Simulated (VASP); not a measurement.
# Pt (Fm-3m) in VASP: elastic constants with r2SCAN

Aim: the elastic constants of Pt with r2SCAN.

Everything below comes from runs of VASP 6.6.1. Logs are shortened: lines on timing, memory, paths and dates and some standing lists are left out, and cuts for length are marked.

## (1) The cell of the first run

It takes space group Fm-3m (No. 225, cubic). The conventional cell has a = 3.944 Å, b = 3.944 Å, c = 3.944 Å, α = 90.00°, β = 90.00°, γ = 90.00°. Pt (site symmetry m-3m) has 12 Pt at 2.79 Å within 3.7 Å.

## (2) Elastic constants, r2SCAN

The input, INCAR:

```
SYSTEM = Pt
PREC = Accurate
ENCUT = 600
EDIFF = 1E-8
ISMEAR = -1
SIGMA = 0.15
LREAL = .False.
LASPH = .True.
NELM = 100
ALGO = Normal
ISIF = 3
LWAVE = .False.
LCHARG = .False.
METAGGA = R2SCAN
LMIXTAU = .True.
IBRION = 6
NFREE = 2
POTIM = 0.015
NSW = 1
KPAR = 2
```

The input, KPOINTS:

```
Automatic mesh
0
Gamma
  18 18 18
  0 0 0
```

The input, POSCAR:

```
Pt
1.0
    0.0000000000      1.9717849081      1.9717849081
    1.9717849081      0.0000000000      1.9717849081
    1.9717849081      1.9717849081      0.0000000000
Pt
1
Direct
    0.0000000000      0.0000000000      0.0000000000
```

Potentials or basis: VASP PAW PBE potentials, release 64 (Pt).

Command:

```sh
cat potpaw_PBE.64/Pt/POTCAR > POTCAR
mpirun -np 2 vasp_std > vasp.out
```

OUTCAR:

```text
SYSTEM = Pt
   PREC = Accurate
   ENCUT = 600
   EDIFF = 1E-8
   ISMEAR = -1
   LREAL = .False.
   LASPH = .True.
   NELM = 100
   ISIF = 3
   METAGGA = R2SCAN
   IBRION = 6
   NFREE = 2
   POTIM = 0.015
   NSW = 1

 ion  position               nearest neighbor table
   1  0.000  0.000  0.000-

  LATTYP: Found a face centered cubic cell.
 ALAT       =     3.9435698162

  Lattice vectors:

 A1 = (   0.0000000000,   1.9717849081,   1.9717849081)
 A2 = (   1.9717849081,   0.0000000000,   1.9717849081)
 A3 = (   1.9717849081,   1.9717849081,   0.0000000000)

Analysis of symmetry for initial positions (statically):
=====================================================================
 Subroutine PRICEL returns:
 Original cell was already a primitive cell.

 Routine SETGRP: Setting up the symmetry group for a
 face centered cubic supercell.

 Subroutine GETGRP returns: Found 48 space group operations
 (whereof 48 operations were pure point group operations)
 out of a pool of 48 trial point group operations.

The static configuration has the point symmetry O_h .

Analysis of symmetry for dynamics (positions and initial velocities):
=====================================================================
 Subroutine PRICEL returns:
 Original cell was already a primitive cell.

 Routine SETGRP: Setting up the symmetry group for a
 face centered cubic supercell.

 Subroutine GETGRP returns: Found 48 space group operations
 (whereof 48 operations were pure point group operations)
 out of a pool of 48 trial point group operations.

The dynamic configuration has the point symmetry O_h .

 Subroutine INISYM returns: Found 48 space group operations
 (whereof 48 operations are pure point group operations),
 and found     1 'primitive' translations

----------------------------------------------------------------------------------------

                                     Primitive cell

  volume of cell :      15.3323

  direct lattice vectors                    reciprocal lattice vectors
     0.000000000  1.971784908  1.971784908    -0.253577354  0.253577354  0.253577354
     1.971784908  0.000000000  1.971784908     0.253577354 -0.253577354  0.253577354
     1.971784908  1.971784908  0.000000000     0.253577354  0.253577354 -0.253577354

  length of vectors
     2.788524959  2.788524959  2.788524959     0.439208861  0.439208861  0.439208861

  position of ions in fractional coordinates (direct lattice)
     0.000000000  0.000000000  0.000000000

  ion indices of the primitive-cell ions
   primitive index   ion index
                 1           1

----------------------------------------------------------------------------------------

 KPOINTS: Automatic mesh

Automatic generation of k-mesh.
 Grid dimensions read from file:
 generate k-points for:   18   18   18

 Generating k-lattice:

  Cartesian coordinates                     Fractional coordinates (reciprocal lattice)
    -0.014087631  0.014087631  0.014087631     0.055555556  0.000000000  0.000000000
     0.014087631 -0.014087631  0.014087631     0.000000000  0.055555556  0.000000000
     0.014087631  0.014087631 -0.014087631     0.000000000  0.000000000  0.055555556

  Length of vectors
     0.024400492  0.024400492  0.024400492

  Shift w.r.t. Gamma in fractional coordinates (k-lattice)
[... 95 lines left out ...]
  ---------------------------------------------------
  ext. energy  EPLUGINS =         0.00000000
  ---------------------------------------------------
  free energy    TOTEN  =       -51.55874173 eV

  energy without entropy =      -51.44946722  energy(sigma->0) =      -51.50410448

------------------------ aborting loop because EDIFF is reached ----------------------------------------

  FORCE on cell =-STRESS in cart. coord.  units (eV):
  Direction    XX          YY          ZZ          XY          YZ          ZX
  --------------------------------------------------------------------------------------
  -------------------------------------------------------------------------------------
  Total        0.0753528      0.0753528      0.0753528     -0.0000000     -0.0000000      0.0000000
  in kB        7.8741129      7.8741129      7.8741129     -0.0000000     -0.0000000      0.0000000
  external PRESSURE =       7.8741129 kB  Pullay stress =       0.0000000 kB
[... 86 lines left out ...]
  FREE ENERGIE OF THE ION-ELECTRON SYSTEM (eV)
  ---------------------------------------------------
  free  energy   TOTEN  =       -51.5538736526 eV

  energy  without entropy=      -51.4464781425  energy(sigma->0) =      -51.50017590

[... ionic steps 4 to 12 ...]

--------------------------------------- Ionic step       13  -------------------------------------------

 number of electron      10.0000001 magnetization

------------------------ aborting loop because EDIFF is reached ----------------------------------------
[... 65 lines left out ...]
--------------------------------------- Ionic step       15  -------------------------------------------

 number of electron      10.0000000 magnetization

 Free energy of the ion-electron system (eV)
  ---------------------------------------------------
  ext. energy  EPLUGINS =         0.00000000
  ---------------------------------------------------
  free energy    TOTEN  =       -51.55874164 eV

  energy without entropy =      -51.44946726  energy(sigma->0) =      -51.50410445

 E-fermi :  10.7186     XC(G=0): -14.5192

 val. band max:       10.7155335839   @ k =  -0.3889   0.3889   0.1667
 cond. band min:      10.7189459417   @ k =  -0.3333   0.3889   0.1111
 fundamental gap:      0.0034123579
 Fermi energy:        10.7186361735

 k-point     1 :       0.0000    0.0000    0.0000
  band No.  band energies     occupation
      1       0.3954      2.00000
      2       6.8883      2.00000
      3       6.8883      2.00000
      4       6.8883      2.00000
      5       8.9950      1.99998
      6       8.9950      1.99998
      7      26.2284      0.00000
      8      31.3007      0.00000
      9      31.3007      0.00000
[... 265 lines left out ...]
 k-point    24 :      -0.2222    0.0556    0.0000
  band No.  band energies     occupation
      1       2.4849      2.00000
      2       6.4106      2.00000
      3       7.2731      2.00000
      4       7.3390      2.00000
      5       8.8289      1.99999
      6       9.5150      1.99935
      7      25.0822      0.00000
      8      28.1065      0.00000
      9      32.6047      0.00000

 [... further k-points ...]

------------------------ aborting loop because EDIFF is reached ----------------------------------------

  FORCE on cell =-STRESS in cart. coord.  units (eV):
  Direction    XX          YY          ZZ          XY          YZ          ZX
  --------------------------------------------------------------------------------------
  -------------------------------------------------------------------------------------
  Total        0.0757335      0.0757335      0.0757335      0.0000000      0.0000000      0.0000000
  in kB        7.9138898      7.9138898      7.9138898      0.0000000      0.0000000      0.0000000
  external PRESSURE =       7.9138898 kB  Pullay stress =       0.0000000 kB
[... 16 lines left out ...]
  FREE ENERGIE OF THE ION-ELECTRON SYSTEM (eV)
  ---------------------------------------------------
  free  energy   TOTEN  =       -51.5587416449 eV

  energy  without entropy=      -51.4494672564  energy(sigma->0) =      -51.50410445

 INTERNAL STRAIN TENSORS FROM STRAINED CELLS
 ============================================

 INTERNAL STRAIN TENSOR FOR ION    1 for displacements in x,y,z  (eV/Angst):
          X           Y           Z          XY          YZ          ZX
  --------------------------------------------------------------------------------
  x    -0.00000     0.00000     0.00000    -0.00000    -0.00000     0.00000
  y    -0.00000     0.00000    -0.00000     0.00000    -0.00000     0.00000
  z     0.00000    -0.00000     0.00000     0.00000    -0.00000    -0.00000

 INTERNAL STRAIN TENSORS FROM DISPLACED ATOMS
 ============================================

 INTERNAL STRAIN TENSOR FOR ION    1 for displacements in x,y,z  (eV/Angst):
          X           Y           Z          XY          YZ          ZX
  --------------------------------------------------------------------------------
  x     0.00000     0.00000     0.00000     0.00000     0.00000     0.00000
  y     0.00000     0.00000     0.00000     0.00000     0.00000     0.00000
  z     0.00000     0.00000     0.00000     0.00000     0.00000     0.00000

 Eigenvectors and eigenvalues of the dynamical matrix
 ----------------------------------------------------

   1 f  =    0.000000 THz     0.000000 2PiTHz    0.000000 cm-1     0.000000 meV
             X         Y         Z           dx          dy          dz
      0.000000  0.000000  0.000000    -0.457006   -0.889463    0.000000

   2 f  =    0.000000 THz     0.000000 2PiTHz    0.000000 cm-1     0.000000 meV
             X         Y         Z           dx          dy          dz
      0.000000  0.000000  0.000000    -0.889463    0.457006    0.000000

   3 f  =    0.000000 THz     0.000000 2PiTHz    0.000000 cm-1     0.000000 meV
             X         Y         Z           dx          dy          dz
      0.000000  0.000000  0.000000     0.000000    0.000000    1.000000

--------------------------------------------------------------------------------------------------------

 ELASTIC MODULI CONTR FROM IONIC RELAXATION (kBar)
 Direction    XX          YY          ZZ          XY          YZ          ZX
 --------------------------------------------------------------------------------
 XX           0.0000      0.0000      0.0000      0.0000      0.0000      0.0000
 YY           0.0000      0.0000      0.0000      0.0000      0.0000      0.0000
 ZZ           0.0000      0.0000      0.0000      0.0000      0.0000      0.0000
 XY           0.0000      0.0000      0.0000      0.0000      0.0000      0.0000
 YZ           0.0000      0.0000      0.0000      0.0000      0.0000      0.0000
 ZX           0.0000      0.0000      0.0000      0.0000      0.0000      0.0000
 --------------------------------------------------------------------------------

 TOTAL ELASTIC MODULI (kBar)
 Direction    XX          YY          ZZ          XY          YZ          ZX
 --------------------------------------------------------------------------------
 XX        3379.4482   2404.1696   2404.1696     -0.0000      0.0000     -0.0000
 YY        2404.1696   3379.4482   2404.1696     -0.0000     -0.0000     -0.0000
 ZZ        2404.1696   2404.1696   3379.4482     -0.0000      0.0000     -0.0000
 XY          -0.0000     -0.0000     -0.0000    804.0021      0.0000      0.0000
 YZ           0.0000     -0.0000      0.0000      0.0000    804.0021      0.0000
 ZX          -0.0000     -0.0000     -0.0000      0.0000      0.0000    804.0021
 --------------------------------------------------------------------------------
```

It took 21 min on 2 MPI ranks of Intel Xeon 6975P-C (Granite Rapids), shared host; peak memory 0.59 GiB.

Results:

```
Elastic constants C11, C12, C44 : 338, 240, 80 GPa
Voigt bulk modulus              : 273 GPa
```

Elastic tensor in Voigt notation (GPa, in the Cartesian axes of the cell as first typed):
```
338 240 240   0   0   0
240 338 240   0   0   0
240 240 338   0   0   0
  0   0   0  80   0   0
  0   0   0   0  80   0
  0   0   0   0   0  80
```

Clamped-ion elastic tensor (GPa):
```
338 240 240   0   0   0
240 338 240   0   0   0
240 240 338   0   0   0
  0   0   0  80   0   0
  0   0   0   0  80   0
  0   0   0   0   0  80
```

Caveat: the PAW data sets were made with another functional, which shifts forces and pressure a little; spin-orbit coupling is left out, which moves the levels of the heavy elements.
